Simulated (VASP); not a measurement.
## Co: single point with revPBE+D3(BJ)

The system is Co.

```xyz
2
Lattice="2.4600 0.0000 0.0000 -1.2300 2.1304 0.0000 0.0000 0.0000 3.9700" Properties=species:S:1:pos:R:3 pbc="T T T"
Co    0.0000    1.4203    0.9925
Co    1.2300    0.7101    2.9775
```

```
Program                : VASP 6.6.1
Task                   : single point
Functional             : revPBE
Dispersion             : D3(BJ)
Potentials or basis    : VASP PAW PBE potentials, release 64 (Co_sv)
Cutoff                 : 690 eV
k mesh                 : 9 × 9 × 4
Occupations            : gaussian, width 0.1 eV
Spin                   : collinear spin, ferromagnetic start
Starting moments       : [1.8, 1.8] μB
Dipole correction      : no
Further INCAR settings : ALGO = Normal; EDIFF = 1e-06; NBANDS = 28
```

```json
{
  "Pressure": "-1.8 GPa",
  "Net moment": "3.05 μB per cell",
  "Site moments": "Co +1.60 μB",
  "Valence electrons inside the program's atomic spheres": "Co 15.09",
  "Dispersion energy per atom": "-0.837 eV"
}
```

Stress tensor (GPa, compression positive):
```
-2.24  0.00  0.00
 0.00 -2.24  0.00
 0.00  0.00 -0.99
```

Levels at points of the mesh, in eV from the Fermi level:
Spin up:
| k point | band 15 | band 16 | band 17 | band 18 | band 19 | band 20 | band 21 | band 22 |
| --- | --- | --- | --- | --- | --- | --- | --- | --- |
| (0.00, 0.00, 0.00) | -2.31 | -1.95 | -1.95 | -0.76 | -0.76 | -0.17 | 6.74 | 22.12 |
| (0.00, 0.00, 0.50) | -2.73 | -2.73 | -1.09 | -1.09 | -1.09 | -1.09 | 15.47 | 15.47 |
Spin down:
```tsv
k point	band 14	band 15	band 16	band 17	band 18	band 19
(0.00, 0.00, 0.00)	-0.67	-0.67	-0.28	-0.23	-0.23	1.09
(0.00, 0.00, 0.50)	-1.14	-1.14	-1.14	0.73	0.73	0.73
```

It took 2.1 min on 1 thread of AMD EPYC 7R43 64-Core Processor (Zen 3), with other jobs on the host, peak memory 0.16 GiB.

Caveat: the k points lie up to 0.40 Å⁻¹ apart; the PAW data sets were made with another functional, which shifts forces and pressure a little.
